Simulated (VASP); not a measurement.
# AlN (Pmn2_1) in VASP: a series of runs

AlN is run at these levels: PBE; tasks: single point.

All numbers are computed with VASP 6.6.1; they aren't measurements. Logs are shortened: lines on timing, memory, paths and dates and some standing lists are left out, and cuts for length are marked.

## 1. The cell of the first run

The structure is orthorhombic, space group Pmn2_1 (No. 31). Conventional cell: a = 3.114 Å, b = 10.091 Å, c = 4.403 Å, α = 90.00°, β = 90.00°, γ = 90.00°. Al (site symmetry m) has 4 N at 1.91 Å within 2.5 Å. Within 2.5 Å of Al (site symmetry m) lie 4 N at 1.91 Å. Within 2.6 Å of Al (site symmetry m) lie 4 N at 1.91 to 2.56 Å. N (site symmetry m) has 4 Al at 1.91 Å within 2.5 Å. Within 2.5 Å of N (site symmetry m) lie 4 Al at 1.91 Å. Within 2.6 Å of N (site symmetry m) lie 4 Al at 1.91 to 2.56 Å.

## 2. Single point, PBE (the distance across one plane changed)

Input file INCAR:

```
SYSTEM = AlN
PREC = Accurate
ENCUT = 520
EDIFF = 1E-6
ISMEAR = 0
SIGMA = 0.05
LREAL = .FALSE.
LASPH = .TRUE.
NELM = 60
ALGO = Normal
ISIF = 2
LWAVE = .FALSE.
LCHARG = .FALSE.
GGA = PE
NBANDS = 36
```

Input file KPOINTS:

```
Automatic mesh
0
G
  5 7 3
  0 0 0
```

Input file POSCAR:

```
AlN
1.0
    4.4031742006      0.0000000000      0.0000000000
    0.0000000000      2.2015871003     -2.2015871003
    0.0000000000      7.1350913868      7.1350913868
Al N
6 6
Direct
    0.0000000000      0.0000000000      0.2314028169
    0.5000000000      0.5000000000      0.3856816468
    0.0000000000      0.0000000000      0.5399604767
    0.5000000000      0.5000000000      0.6942393065
    0.0000000000      0.0000000000      0.8485181364
    0.5000000000      0.5000000000      0.0771239871
    0.7500000000      0.0000000000      0.3856816468
    0.2500000000      0.5000000000      0.5399604767
    0.7500000000      0.0000000000      0.6942393065
    0.2500000000      0.5000000000      0.8485181364
    0.7500000000      0.0000000000      0.0771239871
    0.2500000000      0.5000000000      0.2314028169
```

Potentials or basis: VASP PAW PBE potentials, release 64 (Al, N).

Launch:

```sh
$ cat potpaw_PBE.64/Al/POTCAR potpaw_PBE.64/N/POTCAR > POTCAR
$ mpirun -np 1 vasp_std > vasp.out
```

OUTCAR:

```text
SYSTEM = AlN
   PREC = Accurate
   ENCUT = 520
   EDIFF = 1E-6
   ISMEAR = 0
   LREAL = .FALSE.
   LASPH = .TRUE.
   NELM = 60
   ISIF = 2
   GGA = PE

 ion  position               nearest neighbor table
   1  0.000  0.000  0.231-  11 1.91  12 1.91  12 1.91   7 1.91   6 3.11   6 3.11   6 3.11   6 3.11
                             2 3.11   2 3.11   2 3.11   2 3.11   3 3.11
   2  0.500  0.500  0.386-   7 1.91   7 1.91  12 1.91   8 1.91   4 3.11   6 3.11   1 3.11   1 3.11
                             3 3.11   3 3.11   1 3.11   3 3.11   1 3.11   3 3.11
   3  0.000  0.000  0.540-   9 1.91   8 1.91   8 1.91   7 1.91   5 3.11   4 3.11   4 3.11   4 3.11
                             4 3.11   2 3.11   2 3.11   2 3.11   2 3.11   1 3.11
   4  0.500  0.500  0.694-   8 1.91   9 1.91   9 1.91  10 1.91   2 3.11   3 3.11   3 3.11   3 3.11
                             3 3.11   5 3.11   5 3.11   5 3.11   5 3.11
   5  0.000  0.000  0.849-  10 1.91  10 1.91   9 1.91  11 2.56   3 3.11   4 3.11   4 3.11   4 3.11
                             4 3.11
   6  0.500  0.500  0.077-  12 1.91  11 1.91  11 1.91  10 2.56   2 3.11   1 3.11   1 3.11   1 3.11
                             1 3.11
   7  0.750  0.000  0.386-   2 1.91   2 1.91   3 1.91   1 1.91
   8  0.250  0.500  0.540-   4 1.91   3 1.91   3 1.91   2 1.91
   9  0.750  0.000  0.694-   3 1.91   4 1.91   4 1.91   5 1.91
  10  0.250  0.500  0.849-   5 1.91   5 1.91   4 1.91   6 2.56
  11  0.750  0.000  0.077-   1 1.91   6 1.91   6 1.91   5 2.56
  12  0.250  0.500  0.231-   6 1.91   1 1.91   1 1.91   2 1.91

  LATTYP: Found a simple orthorhombic cell.
 ALAT       =     3.1135143360
 B/A-ratio  =     1.4142135624
 C/A-ratio  =     3.2408853530

  Lattice vectors:

 A1 = (   0.0000000000,  -2.2015871003,   2.2015871003)
 A2 = (   4.4031742006,   0.0000000000,   0.0000000000)
 A3 = (   0.0000000000,   7.1350913868,   7.1350913868)

Analysis of symmetry for initial positions (statically):
=====================================================================
 Subroutine PRICEL returns:
 Original cell was already a primitive cell.

 Routine SETGRP: Setting up the symmetry group for a
 simple orthorhombic supercell.

 Subroutine GETGRP returns: Found  4 space group operations
 (whereof  2 operations were pure point group operations)
 out of a pool of  8 trial point group operations.

The static configuration has the point symmetry C_1h.
 The point group associated with its full space group is C_2v.

Analysis of symmetry for dynamics (positions and initial velocities):
=====================================================================
 Subroutine PRICEL returns:
 Original cell was already a primitive cell.

 Routine SETGRP: Setting up the symmetry group for a
[... 142 lines left out ...]
   EFERMI_NEDOS =   21; number of points for ismear=-14 and -15
   IALGO  =     38    algorithm
   IMIX   =      4    mixing-type and parameters
     AMIX     =   0.40;   BMIX     =  1.00
     AMIX_MAG =   1.60;   BMIX_MAG =  1.00
  volume/ion in A,a.u.               =      11.53        77.79
  Fermi-wavevector in a.u.,A,eV,Ry     =   1.150389  2.173920 18.005888  1.323395
  Thomas-Fermi vector in A             =   2.287053
   LORBIT       =      0    0 simple, 1 ext, 2 COOP (PROOUT), +10 PAW based schemes
   GGA     = PE    functional components
   LHFCALC =     F    Hartree Fock is set to
   AEXX    =    0.0000 exact exchange contribution
   IVDW    =     0    specifies the selected vdW correction
   LEPSILON=     F    determine dielectric tensor
   LRPA    =     F    only Hartree local field effects (RPA)
 non-spin polarized calculation
 Gauss-broadening in eV      SIGMA  =   0.05
  energy-cutoff  :      520.00
  volume of cell :      138.33
 maximum number of plane-waves:      3752
 NGX is ok and might be reduce to    36

 number of electron      47.9999993 magnetization

 Free energy of the ion-electron system (eV)
  ---------------------------------------------------
  ext. energy  EPLUGINS =         0.00000000
  ---------------------------------------------------
  free energy    TOTEN  =       -86.98154930 eV

  energy without entropy =      -86.98154930  energy(sigma->0) =      -86.98154930

 E-fermi :   5.3980     XC(G=0): -10.4638

 val. band max:        5.1856038567   @ k =   0.0000   0.0000   0.3333
 cond. band min:       8.0347992342   @ k =   0.0000   0.0000   0.0000
 fundamental gap:      2.8491953775
 Fermi energy:         5.3979659432

 k-point     1 :       0.0000    0.0000    0.0000
  band No.  band energies     occupation
      1      -9.7619      2.00000
      2      -9.0405      2.00000
      3      -8.3330      2.00000
      4      -7.4814      2.00000
      5      -7.2521      2.00000
      6      -6.9993      2.00000
[... 925 lines left out ...]
     35      15.0303      0.00000
     36      15.1612      0.00000

------------------------ aborting loop because EDIFF is reached ----------------------------------------

  FORCE on cell =-STRESS in cart. coord.  units (eV):
  Direction    XX          YY          ZZ          XY          YZ          ZX
  --------------------------------------------------------------------------------------
  -------------------------------------------------------------------------------------
  Total       -3.7193540     -5.8896093     -5.8896093      0.0000000     -4.7698083      0.0000000
  in kB      -43.0771358    -68.2127869    -68.2127869      0.0000000    -55.2433790      0.0000000
  external PRESSURE =     -59.8342365 kB  Pullay stress =       0.0000000 kB

 VOLUME and BASIS-vectors are now :
 -----------------------------------------------------------------------------
  energy-cutoff  :      520.00
  volume of cell :      138.33
      direct lattice vectors                 reciprocal lattice vectors
     4.403174201  0.000000000  0.000000000     0.227108889  0.000000000  0.000000000
     0.000000000  2.201587100 -2.201587100     0.000000000  0.227108889 -0.227108889
     0.000000000  7.135091387  7.135091387     0.000000000  0.070076187  0.070076187

 POSITION                                       TOTAL-FORCE (eV/Angst)
 -----------------------------------------------------------------------------------
      0.00000      1.65108      1.65108        -0.180797     -0.422914     -0.422914
      2.20159      3.85267      1.65108         0.104701     -0.017688     -0.017688
      0.00000      3.85267      3.85267         0.104701      0.017688      0.017688
      2.20159      6.05425      3.85267        -0.180797      0.422914      0.422914
      0.00000      6.05425      6.05425         0.891856      0.673084      0.673084
      2.20159      1.65108     -0.55051         0.891856     -0.673084     -0.673084
      3.30238      2.75187      2.75187        -0.013847      0.095875      0.095875
      1.10079      4.95346      2.75187        -0.013847     -0.095875     -0.095875
      3.30238      4.95346      4.95346        -0.176222      0.255338      0.255338
      1.10079      7.15505      4.95346        -0.625692      0.959691      0.959691
      3.30238      0.55029      0.55029        -0.625692     -0.959691     -0.959691
      1.10079      2.75187      0.55029        -0.176222     -0.255338     -0.255338
 -----------------------------------------------------------------------------------
    total drift:                                0.002491      0.000000      0.000000

  FREE ENERGIE OF THE ION-ELECTRON SYSTEM (eV)
  ---------------------------------------------------
  free  energy   TOTEN  =       -86.9815493002 eV

  energy  without entropy=      -86.9815493002  energy(sigma->0) =      -86.98154930
```

OSZICAR:

```text
N       E                     dE             d eps       ncg     rms          rms(c)
DAV:   1     0.178837532290E+03    0.17884E+03   -0.21846E+04  1728   0.119E+03
DAV:   2    -0.835409010681E+02   -0.26238E+03   -0.24775E+03  2244   0.237E+02
DAV:   3    -0.101348888969E+03   -0.17808E+02   -0.17675E+02  2208   0.655E+01
DAV:   4    -0.101567155625E+03   -0.21827E+00   -0.21798E+00  2144   0.812E+00
DAV:   5    -0.101570870688E+03   -0.37151E-02   -0.37138E-02  2172   0.106E+00    0.209E+01
DAV:   6    -0.870566297238E+02    0.14514E+02   -0.54675E+01  2104   0.320E+01    0.753E+00
DAV:   7    -0.870505917797E+02    0.60379E-02   -0.18403E+00  2064   0.646E+00    0.496E+00
DAV:   8    -0.869822087934E+02    0.68383E-01   -0.21618E-01  2168   0.281E+00    0.103E+00
DAV:   9    -0.869800645380E+02    0.21443E-02   -0.30764E-02  2208   0.879E-01    0.388E-01
DAV:  10    -0.869812751885E+02   -0.12107E-02   -0.38228E-03  2064   0.352E-01    0.149E-01
DAV:  11    -0.869815131168E+02   -0.23793E-03   -0.64243E-04  2140   0.185E-01    0.448E-02
DAV:  12    -0.869815469407E+02   -0.33824E-04   -0.30505E-04  2160   0.948E-02    0.246E-02
DAV:  13    -0.869815473683E+02   -0.42758E-06   -0.47536E-05  2280   0.497E-02    0.862E-03
DAV:  14    -0.869815492657E+02   -0.18974E-05   -0.11699E-05  1964   0.199E-02    0.336E-03
DAV:  15    -0.869815493002E+02   -0.34517E-07   -0.10526E-06  1180   0.630E-03
   1 F= -.86981549E+02 E0= -.86981549E+02  d E =-.847203E-11
```

stdout:

```text
POSCAR found type information on POSCAR AlN
 POSCAR found :  2 types and      12 ions
 scaLAPACK will be used
 LDA part: xc-table for (Slater+PW92), standard interpolation
 POSCAR, INCAR and KPOINTS ok, starting setup
 FFT: planning ... GRIDC
 FFT: planning ... GRID_SOFT
 FFT: planning ... GRID
 WAVECAR not read
 entering main loop
```

Wall time 1.7 min (1 thread of Intel Xeon Platinum 8259CL at 2.50GHz (Skylake/Cascade Lake), shared host); peak memory 0.28 GiB.

What came out:

| Item | Value |
| --- | --- |
| Free energy | -86.9815 eV |
| Pressure | -6.0 GPa |
| Largest force | 1.494 eV/Å |
| Band gap on the k mesh | 2.85 eV (least direct gap 2.86 eV) |

Forces on the atoms (eV/Å):
```
Al  -0.181 -0.423 -0.423
Al   0.105 -0.018 -0.018
Al   0.105  0.018  0.018
Al  -0.181  0.423  0.423
Al   0.892  0.673  0.673
Al   0.892 -0.673 -0.673
N   -0.014  0.096  0.096
N   -0.014 -0.096 -0.096
N   -0.176  0.255  0.255
N   -0.626  0.960  0.960
N   -0.626 -0.960 -0.960
N   -0.176 -0.255 -0.255
```

Stress tensor (GPa, compression positive):
```
-4.31  0.00  0.00
 0.00 -6.82 -5.52
 0.00 -5.52 -6.82
```

Caveat: the cell differs from its parent crystal (the distance across one plane changed); the cell stands under tension; forces of over 1 eV/Å act on the atoms, so gaps and moduli don't describe the material at rest. A k mesh can miss the band edges.

## 3. Single point, PBE (the distance across one plane changed)

Input file INCAR:

```
PREC = Accurate
ENCUT = 520
EDIFF = 1E-6
ISMEAR = 0
SIGMA = 0.05
LREAL = False
LASPH = True
NELM = 60
ALGO = Normal
ISIF = 2
LWAVE = False
LCHARG = False
GGA = PE
NBANDS = 36
```

Input file KPOINTS:

```
regular mesh
0
Gamma
  5 7 3
```

Input file POSCAR:

```
AlN
1.0
    4.4031742006      0.0000000000      0.0000000000
    0.0000000000      2.2015871003     -2.2015871003
    0.0000000000      7.3118680821      7.3118680821
Al N
6 6
Direct
    0.0000000000      0.0000000000      0.2258082650
    0.5000000000      0.5000000000      0.3763571450
    0.0000000000      0.0000000000      0.5269060250
    0.5000000000      0.5000000000      0.6774549049
    0.0000000000      0.0000000000      0.8280037849
    0.5000000000      0.5000000000      0.0752593851
    0.7500000000      0.0000000000      0.3763571450
    0.2500000000      0.5000000000      0.5269060250
    0.7500000000      0.0000000000      0.6774549049
    0.2500000000      0.5000000000      0.8280037849
    0.7500000000      0.0000000000      0.0752593851
    0.2500000000      0.5000000000      0.2258082650
```

Potentials or basis: VASP PAW PBE potentials, release 64 (Al, N).

Launch:

```sh
$ cat potpaw_PBE.64/Al/POTCAR potpaw_PBE.64/N/POTCAR > POTCAR
$ mpirun -np 1 vasp_std > vasp.out
```

It took 1.7 min on 1 thread of Intel Xeon Platinum 8259CL at 2.50GHz (Skylake/Cascade Lake), shared host; peak memory 0.28 GiB.

Results (log left out):

- Free energy: -86.2381 eV
- Pressure: -6.0 GPa
- Largest force: 1.533 eV/Å
- Band gap on the k mesh: 2.50 eV (least direct gap 2.51 eV)

Forces on the atoms (eV/Å):
```
Al  -0.246 -0.459 -0.459
Al   0.131 -0.017 -0.017
Al   0.131  0.017  0.017
Al  -0.246  0.459  0.459
Al   1.366  0.336  0.336
Al   1.366 -0.336 -0.336
N   -0.015  0.124  0.124
N   -0.015 -0.124 -0.124
N   -0.237  0.294  0.294
N   -0.999  0.822  0.822
N   -0.999 -0.822 -0.822
N   -0.237 -0.294 -0.294
```

Stress tensor (GPa, compression positive):
```
-4.84  0.00  0.00
 0.00 -6.62 -4.85
 0.00 -4.85 -6.62
```

Levels at points of the mesh, in eV from the valence-band top:
```csv
k point,band 20,band 21,band 22,band 23,band 24,band 25,band 26,band 27,band 28,band 29
"(0.00, 0.00, 0.00)",-0.43,-0.16,-0.14,-0.05,-0.01,2.50,2.74,4.87,5.37,5.59
```

Caveat: the cell differs from its parent crystal (the distance across one plane changed); the cell stands under tension; forces of over 1 eV/Å act on the atoms, so gaps and moduli don't describe the material at rest.
